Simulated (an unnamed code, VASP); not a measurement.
# La2O3 in VASP and in the unnamed code

POSCAR

```
La2O3
1.0
    3.9744525600      0.0000000000      0.0000000000
   -1.9872262800      3.4419768831      0.0000000000
    0.0000000000      0.0000000000      6.1874894245
La O
2 3
Direct
    0.6666666667      0.3333333333      0.7520181754
    0.3333333333      0.6666666667      0.2479818246
    0.6666666667      0.3333333333      0.3543112581
    0.3333333333      0.6666666667      0.6456887419
    0.0000000000      0.0000000000      0.0000000000
```

The input INCAR.step1:

```
SYSTEM = La2O3
  PREC = Accurate
  ENCUT = 880
  ISMEAR = 0
  SIGMA = 0.01
  LREAL = .FALSE.
  LASPH = .TRUE.
  NELM = 300
  NBANDS = 28
  GGA = PE
  ALGO = All
  EDIFF = 1E-5
  LWAVE = .TRUE.
  LCHARG = .FALSE.
  GGA_COMPAT = .FALSE.
  LMAXMIX = 6
  ISEARCH = 1
  KPAR = 4
```

The input INCAR.step2:

```
SYSTEM = La2O3
  PREC = Accurate
  ENCUT = 880
  EDIFF = 1E-6
  ISMEAR = 0
  SIGMA = 0.01
  LREAL = .FALSE.
  LASPH = .TRUE.
  NELM = 300
  ALGO = All
  ISIF = 2
  LWAVE = .FALSE.
  LCHARG = .FALSE.
  METAGGA = R2SCAN
  LMIXTAU = .TRUE.
  NBANDS = 28
  ISTART = 1
  GGA_COMPAT = .FALSE.
  LMAXMIX = 6
  ISEARCH = 1
  KPAR = 4
```

File KPOINTS:

```
regular mesh
0
G
  12 12 4
  0 0 0
```

Input for the unnamed code:

```yaml
crystal:
  lattice:
    - [3.97445256, 0.0, 0.0]
    - [-1.98722628, 3.4419768831, 0.0]
    - [0.0, 0.0, 6.1874894245]
  atoms:
    - { symbol: La, position: [0.6666666667, 0.3333333333, 0.7520181754] }
    - { symbol: La, position: [0.3333333333, 0.6666666667, 0.2479818246] }
    - { symbol: O, position: [0.6666666667, 0.3333333333, 0.3543112581] }
    - { symbol: O, position: [0.3333333333, 0.6666666667, 0.6456887419] }
    - { symbol: O, position: [0.0, 0.0, 0.0] }
kpoints:
  mp_grid: { grid: [12, 12, 4] }
  band_path:
    path:
      - [0.0, 0.0, 0.0]
      - [0.5, 0.0, 0.0]
      - [0.3333333333, 0.3333333333, 0.0]
      - [0.0, 0.0, 0.5]
      - [0.5, 0.0, 0.5]
      - [0.3333333333, 0.3333333333, 0.5]
      - [0.0, 0.5, 0.5]
      - [0.0, 0.5, 0.0]
    npoints: 1
hamiltonian:
  xc: r2scan
scf:
  occupations: { method: fixed }
  n_extra_bands: 5
output:
  forces: true
  stress: true
  eigenvalues: true
```

Change from the starting cell: hydrostatic strain +1.0%.

Alike in both runs: task single point; functional r2SCAN; k mesh 12 × 12 × 4; no spin polarisation.

|  | VASP | unnamed code |
| --- | --- | --- |
| version | VASP 6.6.1 | unnamed code |
| potentials or method | VASP PAW PBE potentials, release 64 (La, O) | plane waves, PAW |
| plane-wave cutoff (eV) | 880 | 500 |
| occupations | gaussian, width 0.01 eV | fixed |
| valence electrons in the cell | 40 | 40 |

```tsv
	VASP	unnamed code	unnamed code less VASP
gap on the k mesh at the Fermi level (eV)	4.17	4.15	-0.017
pressure (GPa)	-3.9	-3.6	+0.32
traceless stress, the component that is largest in VASP (GPa)	0.80	0.73	-0.074
rms of the force components (eV/Å)	0.011	0.000	-0.0106
```

VASP's potentials were made for PBE, not for r2SCAN. Atom by atom the forces differ by 0.011 eV/Å (rms over components).

Neither program's run includes spin-orbit coupling.

Cost of the runs:

|  | VASP | unnamed code |
| --- | --- | --- |
| wall time | not given | 13 s |
| run on | 4 cores (one MPI rank each) | 2 threads |
| processor | Intel Xeon 6975P-C (Granite Rapids) | AMD EPYC 7R13 (Zen 3) |
| launch command | `mpirun -np 4 vasp_std > vasp.out` | `dft run input.yaml --threads 2 --pin off --max-ram 20275MiB --backend cpu --events-out ev --progress --plain --runs-dir out` |

Each run was timed once on a shared host, so it is rough. A time includes anything else that the run computed. The unnamed code was a development build.
